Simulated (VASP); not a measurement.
Crystal: NbN.

```
Nb N
1.0
     0.00000    2.19100    2.19100
     2.19100    0.00000    2.19100
     2.19100    2.19100    0.00000
Nb N
1 1
Direct
  0.50000 0.50000 0.50000
  0.00000 0.00000 0.00000
```

Base run:

```yaml
Program: VASP 6.6.1
Functional: PBE
Potentials_or_basis: VASP PAW PBE potentials, release 64 (Nb_sv, N)
Cutoff: 600 eV
k_mesh: 7 × 7 × 7
Occupations: fermi-dirac, width 0.02 eV
Spin: collinear spin
Starting_moments: "[0.52, 0.0] μB"
Fixed_moment: 0.52 μB
```

Its results: pressure 9.8 GPa; site moments Nb +0.37; N +0.04 μB.

Task: The run is repeated on the same cell with these changes: fixed moment from 0.52 μB to 0.26 μB; moments at the start from [0.52, 0.0] to [0.26, 0.0]. What comes out?

Result: Pressure 8.1 GPa; site moments Nb +0.19; N +0.01 μB.

Caveats: the cell stands under pressure; the total moment is fixed, so each spin has its own Fermi level and the state may be an excited one.

Two timed runs behind this (PBE single point; inputs of 2 atoms) took 18 s of wall time each, on one MPI rank of Intel Xeon Platinum 8488C (Sapphire Rapids). Launch command: `mpirun -np 1 vasp_std > vasp.out`. The hosts were shared, so the times are rough.
